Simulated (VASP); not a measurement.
# Dy (Fd-3m) in VASP: further runs

The runs below take Dy through density of states, electric field gradients, with PBE.

Program: VASP 6.6.1. These are calculated values, not measurements. Logs are shortened: lines on timing, memory, paths and dates and some standing lists are left out, and cuts for length are marked.

## (1) The cell of the first run

The structure is cubic, space group Fd-3m (No. 227). The conventional cell has a = 6.439 Å, b = 6.439 Å, c = 6.439 Å, α = 90.00°, β = 90.00°, γ = 90.00°. Within 3.7 Å of Dy (site symmetry -43m) lie 4 Dy at 2.79 Å.

## (2) Density of states, PBE, collinear spin, ferromagnetic start

Input file POSCAR:

```
Dy
1.0
    0.0000000000      3.2195088072      3.2195088072
    3.2195088072      0.0000000000      3.2195088072
    3.2195088072      3.2195088072      0.0000000000
Dy
2
Direct
    0.0000000000      0.0000000000      0.0000000000
    0.2500000000      0.2500000000      0.2500000000
```

Input file INCAR.step1:

```
SYSTEM = Dy
ALGO = Normal
EDIFF = 1E-6
ENCUT = 520
GGA = PE
ISIF = 2
ISMEAR = -1
ISPIN = 2
LASPH = .TRUE.
LCHARG = .TRUE.
LMAXMIX = 6
LREAL = .FALSE.
LWAVE = .FALSE.
MAGMOM = 5 5
NBANDS = 31
NELM = 150
PREC = Accurate
SIGMA = 0.05
```

Input file KPOINTS.step1:

```
k-points
0
G
  9 9 9
  0 0 0
```

Input file INCAR.step2:

```
SYSTEM = Dy
ALGO = Normal
EDIFF = 1E-6
ENCUT = 520
GGA = PE
ICHARG = 11
ISIF = 2
ISMEAR = -5
ISPIN = 2
LASPH = .TRUE.
LCHARG = .FALSE.
LMAXMIX = 6
LORBIT = 10
LREAL = .FALSE.
LWAVE = .FALSE.
MAGMOM = 5 5
NBANDS = 31
NEDOS = 1001
NELM = 150
PREC = Accurate
SIGMA = 0.05
```

Input file KPOINTS.step2:

```
k-points
0
G
  14 14 14
  0 0 0
```

Potentials or basis: VASP PAW PBE potentials, release 64 (Dy).

Run with:

```console
$ cat potpaw_PBE.64/Dy/POTCAR > POTCAR
$ cp INCAR.step1 INCAR
$ cp KPOINTS.step1 KPOINTS
$ mpirun -np 1 vasp_std > vasp.out
$ cp INCAR.step2 INCAR
$ cp KPOINTS.step2 KPOINTS
$ mpirun -np 1 vasp_std > vasp.out
```

OUTCAR:

```text
SYSTEM = Dy
   EDIFF = 1E-6
   ENCUT = 520
   GGA = PE
   ICHARG = 11
   ISIF = 2
   ISMEAR = -5
   ISPIN = 2
   LASPH = .TRUE.
   LORBIT = 10
   LREAL = .FALSE.
   NELM = 150
   PREC = Accurate

 ion  position               nearest neighbor table
   1  0.000  0.000  0.000-   2 2.79   2 2.79   2 2.79   2 2.79
   2  0.250  0.250  0.250-   1 2.79   1 2.79   1 2.79   1 2.79

  LATTYP: Found a face centered cubic cell.
 ALAT       =     6.4390176144

  Lattice vectors:

 A1 = (   0.0000000000,   3.2195088072,   3.2195088072)
 A2 = (   3.2195088072,   0.0000000000,   3.2195088072)
 A3 = (   3.2195088072,   3.2195088072,   0.0000000000)

Analysis of symmetry for initial positions (statically):
=====================================================================
 Subroutine PRICEL returns:
 Original cell was already a primitive cell.

 Routine SETGRP: Setting up the symmetry group for a
 face centered cubic supercell.

 Subroutine GETGRP returns: Found 48 space group operations
 (whereof 24 operations were pure point group operations)
 out of a pool of 48 trial point group operations.

The static configuration has the point symmetry T_d .
 The point group associated with its full space group is O_h .

Analysis of symmetry for dynamics (positions and initial velocities):
=====================================================================
 Subroutine PRICEL returns:
 Original cell was already a primitive cell.

 Routine SETGRP: Setting up the symmetry group for a
 face centered cubic supercell.

 Subroutine GETGRP returns: Found 48 space group operations
 (whereof 24 operations were pure point group operations)
 out of a pool of 48 trial point group operations.

The dynamic configuration has the point symmetry T_d .
 The point group associated with its full space group is O_h .

Analysis of structural, dynamic, and magnetic symmetry:
=====================================================================
 Subroutine PRICEL returns:
 Original cell was already a primitive cell.

 Routine SETGRP: Setting up the symmetry group for a
 face centered cubic supercell.

 Subroutine GETGRP returns: Found 48 space group operations
 (whereof 24 operations were pure point group operations)
 out of a pool of 48 trial point group operations.

The overall configuration has the point symmetry T_d .
 The point group associated with its full space group is O_h .

 Subroutine INISYM returns: Found 48 space group operations
 (whereof 24 operations are pure point group operations),
 and found     1 'primitive' translations

----------------------------------------------------------------------------------------

                                     Primitive cell

  volume of cell :      66.7419

  direct lattice vectors                    reciprocal lattice vectors
     0.000000000  3.219508807  3.219508807    -0.155303194  0.155303194  0.155303194
     3.219508807  0.000000000  3.219508807     0.155303194 -0.155303194  0.155303194
     3.219508807  3.219508807  0.000000000     0.155303194  0.155303194 -0.155303194

  length of vectors
     4.553073019  4.553073019  4.553073019     0.268993022  0.268993022  0.268993022

  position of ions in fractional coordinates (direct lattice)
     0.000000000  0.000000000  0.000000000
     0.250000000  0.250000000  0.250000000

  ion indices of the primitive-cell ions
   primitive index   ion index
                 1           1
                 2           2

----------------------------------------------------------------------------------------

 KPOINTS: k-points

Automatic generation of k-mesh.
 Grid dimensions read from file:
 generate k-points for:   14   14   14

 Generating k-lattice:

  Cartesian coordinates                     Fractional coordinates (reciprocal lattice)
    -0.011093085  0.011093085  0.011093085     0.071428571  0.000000000  0.000000000
     0.011093085 -0.011093085  0.011093085     0.000000000  0.071428571  0.000000000
     0.011093085  0.011093085 -0.011093085     0.000000000  0.000000000  0.071428571

  Length of vectors
     0.019213787  0.019213787  0.019213787

  Shift w.r.t. Gamma in fractional coordinates (k-lattice)
     0.000000000  0.000000000  0.000000000

 TETIRR: Found    389 inequivalent tetrahedra from    16464

 Subroutine IBZKPT returns following result:
 ===========================================

 Found    104 irreducible k-points:

 Following reciprocal coordinates:
            Coordinates               Weight
  0.000000  0.000000  0.000000      1.000000
  0.071429  0.000000  0.000000      8.000000
  0.142857  0.000000  0.000000      8.000000
  0.214286  0.000000  0.000000      8.000000
  0.285714  0.000000  0.000000      8.000000
  0.357143  0.000000  0.000000      8.000000
[... 16 lines left out ...]
  0.214286  0.142857  0.000000     24.000000
  0.285714  0.142857  0.000000     24.000000
 [... further k-points ...]
   k-points           NKPTS =    104   k-points in BZ     NKDIM =    104   number of bands    NBANDS=     31
   number of dos      NEDOS =   1001   number of ions     NIONS =      2
   total plane-waves  NPLWV =  46656
   dimension x,y,z NGX =    36 NGY =   36 NGZ =   36
   dimension x,y,z NGXF=    72 NGYF=   72 NGZF=   72
   ions per type =               2
   NGX,Y,Z   is equivalent  to a cutoff of  13.14, 13.14, 13.14 a.u.
   NGXF,Y,Z  is equivalent  to a cutoff of  26.29, 26.29, 26.29 a.u.
 SYSTEM =  Dy
   PREC   = accura    normal or accurate (medium, high low for compatibility)
   ISTART =      0    job   : 0-new  1-cont  2-samecut
   ICHARG =     11    charge: 1-file 2-atom 10-const
   ISPIN  =      2    spin polarized calculation?
   LNONCOLLINEAR =      F non collinear calculations
   LSORBIT =      F    spin-orbit coupling
   LASPH  =      T    aspherical Exc in radial PAW
   ENCUT  =  520.0 eV  38.22 Ry    6.18 a.u.   8.47  8.47  8.47*2*pi/ulx,y,z
   NELM   =    150;   NELMIN=  2; NELMDL=  0     # of ELM steps
   EDIFF  = 0.1E-05   stopping-criterion for ELM
   LREAL  =      F    real-space projection
   EDIFFG = 0.1E-04   stopping-criterion for IOM
   NSW    =      0    number of steps for IOM
   IBRION =     -1    ionic relax: 0-MD 1-quasi-New 2-CG
   NFREE  =      0    steps in history (QN), initial steepest desc. (CG)
   ISIF   =      2    stress and relaxation
   ISYM   =      2    0-nonsym 1-usesym 2-fastsym
   POTIM  = 0.5000    time-step for ionic-motion
   TEBEG  =    0.0;   TEEND  =   0.0 temperature during run
   PSTRESS=    0.0 pullay stress
   NELECT =      40.0000    total number of electrons
   NUPDOWN=      -1.0000    fix difference up-down
   EMIN   =  10.00;   EMAX   =-10.00  energy-range for DOS
   EFERMI =   0.00;   METHOD = LEGACY
   ISMEAR =    -5;   SIGMA  =   0.05  broadening in eV -4-tet -1-fermi 0-gaus
   EFERMI_NEDOS =   21; number of points for ismear=-14 and -15
   IALGO  =     38    algorithm
   IMIX   =      4    mixing-type and parameters
     AMIX     =   0.40;   BMIX     =  1.00
     AMIX_MAG =   1.60;   BMIX_MAG =  1.00
  volume/ion in A,a.u.               =      33.37       225.20
  Fermi-wavevector in a.u.,A,eV,Ry     =   1.380263  2.608319 25.920816  1.905126
  Thomas-Fermi vector in A             =   2.505156
   LORBIT       =     10    0 simple, 1 ext, 2 COOP (PROOUT), +10 PAW based schemes
   GGA     = PE    functional components
   LHFCALC =     F    Hartree Fock is set to
   AEXX    =    0.0000 exact exchange contribution
   IVDW    =     0    specifies the selected vdW correction
   LEPSILON=     F    determine dielectric tensor
   LRPA    =     F    only Hartree local field effects (RPA)
 spin polarized calculation
 Fermi weights with tetrahedron method with Bloechl corrections
  energy-cutoff  :      520.00
  volume of cell :       66.74
 maximum number of plane-waves:      1823
 NGX is ok and might be reduce to    36

 number of electron      39.9999992 magnetization       9.0533386

 Free energy of the ion-electron system (eV)
  ---------------------------------------------------
  ext. energy  EPLUGINS =         0.00000000
  ---------------------------------------------------
  free energy    TOTEN  =       -12.61379003 eV

  energy without entropy =      -12.61379003  energy(sigma->0) =      -12.61379003

 E-fermi :   2.0403     XC(G=0):  -9.6847

 val. band max:        2.0542682031   @ k =   0.0714   0.0714   0.0000
 cond. band min:       1.9958982633   @ k =  -0.4286   0.1429   0.0000
 fundamental gap:     -0.0583699398
 Fermi energy:         2.0403243128

 spin component 1

 k-point     1 :       0.0000    0.0000    0.0000
  band No.  band energies     occupation
      1     -45.2679      1.00000
      2     -44.6663      1.00000
      3     -21.6170      1.00000
      4     -21.6170      1.00000
      5     -21.6170      1.00000
      6     -20.3528      1.00000
[... 23 lines left out ...]
     30       5.2594      0.00000
     31       5.2594      0.00000
[... 751 lines left out ...]
      1     -45.1931      1.00000
      2     -44.7459      1.00000
      3     -21.7658      1.00000
      4     -21.7571      1.00000
      5     -21.5105      1.00000
      6     -20.4731      1.00000
[... 23 lines left out ...]
     30       5.0536      0.00000
     31       5.5125      0.00000

 [... further k-points ...]

 spin component 2

 k-point     1 :       0.0000    0.0000    0.0000
  band No.  band energies     occupation
      1     -43.3088      1.00000
      2     -42.6395      1.00000
      3     -20.2684      1.00000
      4     -20.2684      1.00000
      5     -20.2684      1.00000
      6     -18.9005      1.00000
[... 23 lines left out ...]
     30       5.7579      0.00000
     31       5.7579      0.00000
[... 751 lines left out ...]
      1     -43.2259      1.00000
      2     -42.7284      1.00000
      3     -20.4340      1.00000
      4     -20.4236      1.00000
      5     -20.1546      1.00000
      6     -19.0307      1.00000
[... 23 lines left out ...]
     30       5.5811      0.00000
     31       6.0393      0.00000

 [... further k-points ...]
[... 5 lines left out ...]
  --------------------------------------------------------------------------------------
  -------------------------------------------------------------------------------------
  Total       -2.3727040     -2.3727040     -2.3727040      0.0000000      0.0000000     -0.0000000
  in kB      -56.9580735    -56.9580735    -56.9580735      0.0000000      0.0000000     -0.0000000
  external PRESSURE =     -56.9580735 kB  Pullay stress =       0.0000000 kB

 VOLUME and BASIS-vectors are now :
 -----------------------------------------------------------------------------
  energy-cutoff  :      520.00
  volume of cell :       66.74
      direct lattice vectors                 reciprocal lattice vectors
     0.000000000  3.219508807  3.219508807    -0.155303194  0.155303194  0.155303194
     3.219508807  0.000000000  3.219508807     0.155303194 -0.155303194  0.155303194
     3.219508807  3.219508807  0.000000000     0.155303194  0.155303194 -0.155303194

 POSITION                                       TOTAL-FORCE (eV/Angst)
 -----------------------------------------------------------------------------------
      0.00000      0.00000      0.00000        -0.000000     -0.000000     -0.000000
      1.60975      1.60975      1.60975         0.000000      0.000000      0.000000
 -----------------------------------------------------------------------------------
    total drift:                                0.000000      0.000000      0.000000

  FREE ENERGIE OF THE ION-ELECTRON SYSTEM (eV)
  ---------------------------------------------------
  free  energy   TOTEN  =       -12.6137900297 eV

  energy  without entropy=      -12.6137900297  energy(sigma->0) =      -12.61379003

 total charge

# of ion       s       p       d       f       tot
--------------------------------------------------
    1        2.124   5.770   0.746   9.434  18.074
    2        2.124   5.770   0.746   9.434  18.074
--------------------------------------------------
tot          4.248  11.541   1.491  18.869  36.149

 magnetization (x)

# of ion       s       p       d       f       tot
--------------------------------------------------
    1        0.026  -0.058   0.044   4.355   4.368
    2        0.026  -0.058   0.044   4.355   4.368
--------------------------------------------------
tot          0.052  -0.115   0.089   8.709   8.736
```

Run time: 7.3 min. Hardware: 1 thread of Intel Xeon 6975P-C (Granite Rapids), shared host; peak memory 0.47 GiB.

Results:

```yaml
Net_moment: 9.05 μB per cell
Site_moments: Dy +4.37 μB
Valence_electrons_inside_the_program's_atomic_spheres: Dy 18.07
```

Levels at points of the mesh, in eV from the Fermi level:
Spin up:
```csv
k point,band 22,band 23,band 24,band 25,band 26,band 27
"(0.00, 0.00, 0.00)",-2.35,-2.35,-0.11,-0.11,1.19,1.19
"(0.50, 0.00, 0.00)",-2.36,-1.43,-0.64,-0.02,-0.02,1.09
"(0.50, 0.50, 0.00)",-2.47,-1.33,-1.33,0.95,0.95,1.25
```
Spin down:
| k point | band 13 | band 14 | band 15 | band 16 | band 17 | band 18 | band 19 | band 20 |
| --- | --- | --- | --- | --- | --- | --- | --- | --- |
| (0.00, 0.00, 0.00) | 0.11 | 0.11 | 0.11 | 0.35 | 0.35 | 0.60 | 0.60 | 0.60 |
| (0.50, 0.00, 0.00) | -0.32 | -0.27 | -0.27 | 0.10 | 0.55 | 0.55 | 0.66 | 0.71 |
| (0.50, 0.50, 0.00) | -0.25 | -0.25 | -0.23 | -0.23 | 0.58 | 0.58 | 0.70 | 0.70 |

Caveat: the magnetic or orbital state may not be the lowest; spin-orbit coupling is left out, which moves the levels of the heavy elements; tetrahedron occupations give inexact forces and stress in metals. The state reached can hang on the start; a lower one may exist.

(Part 1 of 2 ends here.)
